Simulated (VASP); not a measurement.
# PdSeO in VASP: notebook

The runs below take PdSeO through single point, with LDA, PBEsol, PBE.

All numbers are computed with VASP 6.6.1; they aren't measurements. Logs are shortened: lines on timing, memory, paths and dates and some standing lists are left out, and cuts for length are marked.

## (1) The cell of the first run

The cell holds a slab with vacuum, 3 atoms: a = 3.059 Å, b = 3.059 Å, c = 29.766 Å, α = 90.00°, β = 90.00°, γ = 120.00°.

## (2) Single point, LDA

The input, INCAR:

```
SYSTEM = PdSeO
ALGO     = Normal         ! electronic algorithm
DIPOL    = 0.5 0.5 0.302
EDIFF    = 1E-7           ! SCF threshold, eV
ENCUT    = 520            ! plane-wave cutoff, eV
IDIPOL   = 3            
ISIF     = 2              ! what is computed and relaxed
ISMEAR   = -1             ! smearing method
LASPH    = .TRUE.         ! aspherical terms in the spheres
LCHARG   = .FALSE.        ! write CHGCAR
LDIPOL   = .TRUE.       
LREAL    = .FALSE.        ! projectors in reciprocal space
LWAVE    = .FALSE.        ! write WAVECAR
NBANDS   = 18             ! bands
NELM     = 80             ! most SCF steps
PREC     = Accurate       ! precision mode
SIGMA    = 0.02           ! smearing width, eV
```

The input, KPOINTS:

```
k-points
0
G
  12 12 1
  0 0 0
```

The input, POSCAR:

```
PdSeO
1.0
    3.0594113847      0.0000000000      0.0000000000
   -1.5297056923      2.6495279798      0.0000000000
    0.0000000000      0.0000000000     29.7664869208
Pd O Se
1 1 1
Direct
    0.3333333333      0.6666666667      0.3112449321
    0.6666666667      0.3333333333      0.3471125714
    0.6666666667      0.3333333333      0.2487028450
```

Potentials or basis: VASP PAW LDA potentials, release 64 (Pd, O, Se).

The run is started by

```sh
$ cat potpaw_LDA.64/Pd/POTCAR potpaw_LDA.64/O/POTCAR potpaw_LDA.64/Se/POTCAR > POTCAR
$ mpirun -np 1 vasp_std > vasp.out
```

OUTCAR:

```text
SYSTEM = PdSeO
   EDIFF = 1E-7
   ENCUT = 520
   ISIF = 2
   ISMEAR = -1
   LASPH = .TRUE.
   LREAL = .FALSE.
   NELM = 80
   PREC = Accurate

 ion  position               nearest neighbor table
   1  0.333  0.667  0.311-   2 2.06   2 2.06   2 2.06   3 2.57   3 2.57   3 2.57
   2  0.667  0.333  0.347-   1 2.06   1 2.06   1 2.06
   3  0.667  0.333  0.249-   1 2.57   1 2.57   1 2.57

  LATTYP: Found a hexagonal cell.
 ALAT       =     3.0594113847
 C/A-ratio  =     9.7294816479

  Lattice vectors:

 A1 = (   3.0594113847,   0.0000000000,   0.0000000000)
 A2 = (  -1.5297056923,   2.6495279798,   0.0000000000)
 A3 = (   0.0000000000,   0.0000000000,  29.7664869208)

Analysis of symmetry for initial positions (statically):
=====================================================================
 Subroutine PRICEL returns:
 Original cell was already a primitive cell.

 Routine SETGRP: Setting up the symmetry group for a
 hexagonal supercell.

 Subroutine GETGRP returns: Found  6 space group operations
 (whereof  6 operations were pure point group operations)
 out of a pool of 24 trial point group operations.

The static configuration has the point symmetry C_3v.

Analysis of symmetry for dynamics (positions and initial velocities):
=====================================================================
 Subroutine PRICEL returns:
 Original cell was already a primitive cell.

 Routine SETGRP: Setting up the symmetry group for a
 hexagonal supercell.

 Subroutine GETGRP returns: Found  6 space group operations
 (whereof  6 operations were pure point group operations)
 out of a pool of 24 trial point group operations.

The dynamic configuration has the point symmetry C_3v.

 Subroutine INISYM returns: Found  6 space group operations
 (whereof  6 operations are pure point group operations),
 and found     1 'primitive' translations

----------------------------------------------------------------------------------------

                                     Primitive cell

  volume of cell :     241.2870

  direct lattice vectors                    reciprocal lattice vectors
     3.059411385  0.000000000  0.000000000     0.326860260  0.188712859  0.000000000
    -1.529705692  2.649527980  0.000000000     0.000000000  0.377425718  0.000000000
     0.000000000  0.000000000 29.766486921     0.000000000  0.000000000  0.033594828

  length of vectors
     3.059411385  3.059411385 29.766486921     0.377425718  0.377425718  0.033594828

  position of ions in fractional coordinates (direct lattice)
     0.333333333  0.666666667  0.311244932
     0.666666667  0.333333333  0.347112571
     0.666666667  0.333333333  0.248702845

  ion indices of the primitive-cell ions
   primitive index   ion index
                 1           1
                 2           2
                 3           3

----------------------------------------------------------------------------------------

 KPOINTS: k-points

Automatic generation of k-mesh.
 Grid dimensions read from file:
 generate k-points for:   12   12    1

 Generating k-lattice:

  Cartesian coordinates                     Fractional coordinates (reciprocal lattice)
     0.027238355  0.015726072  0.000000000     0.083333333 -0.000000000  0.000000000
     0.000000000  0.031452143  0.000000000     0.000000000  0.083333333  0.000000000
     0.000000000  0.000000000  0.033594828     0.000000000  0.000000000  1.000000000

  Length of vectors
     0.031452143  0.031452143  0.033594828

  Shift w.r.t. Gamma in fractional coordinates (k-lattice)
     0.000000000  0.000000000  0.000000000

 Subroutine IBZKPT returns following result:
 ===========================================

 Found     19 irreducible k-points:

 Following reciprocal coordinates:
            Coordinates               Weight
  0.000000  0.000000  0.000000      1.000000
  0.083333  0.000000  0.000000      6.000000
  0.166667  0.000000  0.000000      6.000000
  0.250000 -0.000000  0.000000      6.000000
  0.333333 -0.000000  0.000000      6.000000
  0.416667  0.000000  0.000000      6.000000
[... 11 lines left out ...]
  0.333333  0.250000  0.000000     12.000000
  0.333333  0.333333  0.000000      2.000000
   k-points           NKPTS =     19   k-points in BZ     NKDIM =     19   number of bands    NBANDS=     18
   number of dos      NEDOS =    301   number of ions     NIONS =      3
   total plane-waves  NPLWV = 129024
   dimension x,y,z NGX =    24 NGY =   24 NGZ =  224
   dimension x,y,z NGXF=    48 NGYF=   48 NGZF=  448
   ions per type =               1   1   1
   NGX,Y,Z   is equivalent  to a cutoff of  13.04, 13.04, 12.51 a.u.
   NGXF,Y,Z  is equivalent  to a cutoff of  26.08, 26.08, 25.02 a.u.
 SYSTEM =  PdSeO
   PREC   = accura    normal or accurate (medium, high low for compatibility)
   ISTART =      0    job   : 0-new  1-cont  2-samecut
   ICHARG =      2    charge: 1-file 2-atom 10-const
   ISPIN  =      1    spin polarized calculation?
   LNONCOLLINEAR =      F non collinear calculations
   LSORBIT =      F    spin-orbit coupling
   LASPH  =      T    aspherical Exc in radial PAW
   ENCUT  =  520.0 eV  38.22 Ry    6.18 a.u.   5.69  5.69 55.35*2*pi/ulx,y,z
   NELM   =     80;   NELMIN=  2; NELMDL= -5     # of ELM steps
   EDIFF  = 0.1E-06   stopping-criterion for ELM
   LREAL  =      F    real-space projection
   EDIFFG = 0.1E-05   stopping-criterion for IOM
   NSW    =      0    number of steps for IOM
   IBRION =     -1    ionic relax: 0-MD 1-quasi-New 2-CG
   NFREE  =      0    steps in history (QN), initial steepest desc. (CG)
   ISIF   =      2    stress and relaxation
   ISYM   =      2    0-nonsym 1-usesym 2-fastsym
   POTIM  = 0.5000    time-step for ionic-motion
   TEBEG  =    0.0;   TEEND  =   0.0 temperature during run
   PSTRESS=    0.0 pullay stress
   NELECT =      22.0000    total number of electrons
   NUPDOWN=      -1.0000    fix difference up-down
   EMIN   =  10.00;   EMAX   =-10.00  energy-range for DOS
   EFERMI =   0.00;   METHOD = LEGACY
   ISMEAR =    -1;   SIGMA  =   0.02  broadening in eV -4-tet -1-fermi 0-gaus
   EFERMI_NEDOS =   21; number of points for ismear=-14 and -15
   IALGO  =     38    algorithm
   IMIX   =      4    mixing-type and parameters
     AMIX     =   0.40;   BMIX     =  1.00
     AMIX_MAG =   1.60;   BMIX_MAG =  1.00
  volume/ion in A,a.u.               =      80.43       542.76
  Fermi-wavevector in a.u.,A,eV,Ry     =   0.736836  1.392419  7.386982  0.542928
  Thomas-Fermi vector in A             =   1.830372
   LORBIT       =      0    0 simple, 1 ext, 2 COOP (PROOUT), +10 PAW based schemes
   GGA     = CA    functional components
   LHFCALC =     F    Hartree Fock is set to
   AEXX    =    0.0000 exact exchange contribution
   IVDW    =     0    specifies the selected vdW correction
   LEPSILON=     F    determine dielectric tensor
   LRPA    =     F    only Hartree local field effects (RPA)
 non-spin polarized calculation
  energy-cutoff  :      520.00
  volume of cell :      241.29
 maximum number of plane-waves:      6520
 NGX is ok and might be reduce to    24
   NGX = 11   NGY = 11   NGZ =111

 dipolmoment           0.000000      0.000000     -0.022585 electrons x Angstroem

 number of electron      22.0000009 magnetization

 dipolmoment           0.000000      0.000000      0.118677 electrons x Angstroem

 Free energy of the ion-electron system (eV)
  ---------------------------------------------------
  ext. energy  EPLUGINS =         0.00000000
  ---------------------------------------------------
  free energy    TOTEN  =       -15.41206227 eV

  energy without entropy =      -15.39855871  energy(sigma->0) =      -15.40531049

 E-fermi :  -3.7963     XC(G=0):  -2.5244

 val. band max:       -3.8020574707   @ k =   0.2500   0.0833   0.0000
 cond. band min:      -3.7936028790   @ k =   0.1667   0.0833   0.0000
 fundamental gap:      0.0084545916
 Fermi energy:        -3.7963088873

 k-point     1 :       0.0000    0.0000    0.0000
  band No.  band energies     occupation
      1     -22.1251      2.00000
      2     -19.2050      2.00000
      3     -10.4088      2.00000
      4      -9.4435      2.00000
      5      -9.4435      2.00000
      6      -8.1653      2.00000
[... 10 lines left out ...]
     17       2.1775      0.00000
     18       3.1771      0.00000

 k-point     2 :       0.0833    0.0000    0.0000
  band No.  band energies     occupation
      1     -22.0917      2.00000
      2     -19.1032      2.00000
      3     -10.3239      2.00000
      4      -9.5186      2.00000
      5      -9.3911      2.00000
      6      -8.1455      2.00000
[... 10 lines left out ...]
     17       2.3329      0.00000
     18       3.3287      0.00000

 k-point     3 :       0.1667    0.0000    0.0000
  band No.  band energies     occupation
      1     -22.0027      2.00000
      2     -18.8025      2.00000
      3     -10.1365      2.00000
      4      -9.6305      2.00000
      5      -9.2691      2.00000
      6      -8.1606      2.00000
[... 10 lines left out ...]
     17       2.7843      0.00000
     18       3.7668      0.00000

 k-point     4 :       0.2500   -0.0000    0.0000
  band No.  band energies     occupation
      1     -21.8862      2.00000
      2     -18.3252      2.00000
      3     -10.1157      2.00000
      4      -9.5216      2.00000
      5      -9.1723      2.00000
      6      -8.2806      2.00000
[... 270 lines left out ...]
      4      -9.9955      2.00000
      5      -9.0230      2.00000
      6      -8.4728      2.00000
[... 10 lines left out ...]
     17       5.1805      0.00000
     18       5.7833      0.00000

 k-point    18 :       0.3333    0.2500    0.0000
  band No.  band energies     occupation
      1     -21.6341      2.00000
      2     -16.6782      2.00000
      3     -10.4340      2.00000
      4      -9.8735      2.00000
      5      -9.0976      2.00000
      6      -8.4074      2.00000
[... 10 lines left out ...]
     17       6.5755      0.00000
     18       6.7572      0.00000

 k-point    19 :       0.3333    0.3333    0.0000
  band No.  band energies     occupation
      1     -21.6207      2.00000
      2     -16.5559      2.00000
      3     -10.4779      2.00000
      4      -9.6164      2.00000
      5      -8.9478      2.00000
      6      -8.9418      2.00000
[... 10 lines left out ...]
     17       6.3856      0.00000
     18       7.0055      0.00000

------------------------ aborting loop because EDIFF is reached ----------------------------------------

 vacuum level on the upper side and lower side of the slab       (xc-potential included)         1.209        -1.372

  FORCE on cell =-STRESS in cart. coord.  units (eV):
  Direction    XX          YY          ZZ          XY          YZ          ZX
  --------------------------------------------------------------------------------------
  -------------------------------------------------------------------------------------
  Total        0.1040727      0.1040727      0.0888160      0.0000000     -0.0000000      0.0000000
  in kB        0.6910561      0.6910561      0.5897496      0.0000000     -0.0000000      0.0000000
  external PRESSURE =       0.6572873 kB  Pullay stress =       0.0000000 kB

 VOLUME and BASIS-vectors are now :
 -----------------------------------------------------------------------------
  energy-cutoff  :      520.00
  volume of cell :      241.29
      direct lattice vectors                 reciprocal lattice vectors
     3.059411385  0.000000000  0.000000000     0.326860260  0.188712859  0.000000000
    -1.529705692  2.649527980  0.000000000     0.000000000  0.377425718  0.000000000
     0.000000000  0.000000000 29.766486921     0.000000000  0.000000000  0.033594828

 POSITION                                       TOTAL-FORCE (eV/Angst)
 -----------------------------------------------------------------------------------
     -0.00000      1.76635      9.26467         0.000000      0.000000     -0.004627
      1.52971      0.88318     10.33232         0.000000      0.000000      0.041427
      1.52971      0.88318      7.40301        -0.000000     -0.000000     -0.036800
 -----------------------------------------------------------------------------------
    total drift:                               -0.000000     -0.000000      0.000191

  FREE ENERGIE OF THE ION-ELECTRON SYSTEM (eV)
  ---------------------------------------------------
  free  energy   TOTEN  =       -15.4120622654 eV

  energy  without entropy=      -15.3985587130  energy(sigma->0) =      -15.40531049

 vacuum level on the upper side and lower side of the slab         3.511         0.868
```

Run time: 91 s. Hardware: 1 thread of Intel Xeon Platinum 8488C (Sapphire Rapids), shared host; peak memory 0.33 GiB.

Results:

```
Free energy            : -15.4121 eV
Largest force          : 0.041 eV/Å
Band gap on the k mesh : zero (bands 11 and 12 overlap by 0.48 eV)
```

Forces in eV/Å, atoms in the order of the input:
```
Pd   0.000  0.000 -0.005
O    0.000  0.000  0.041
Se   0.000  0.000 -0.037
```

(Part 1 of 2 ends here.)

The gap in the log of VASP goes by the Fermi energy; the results here count the filled bands.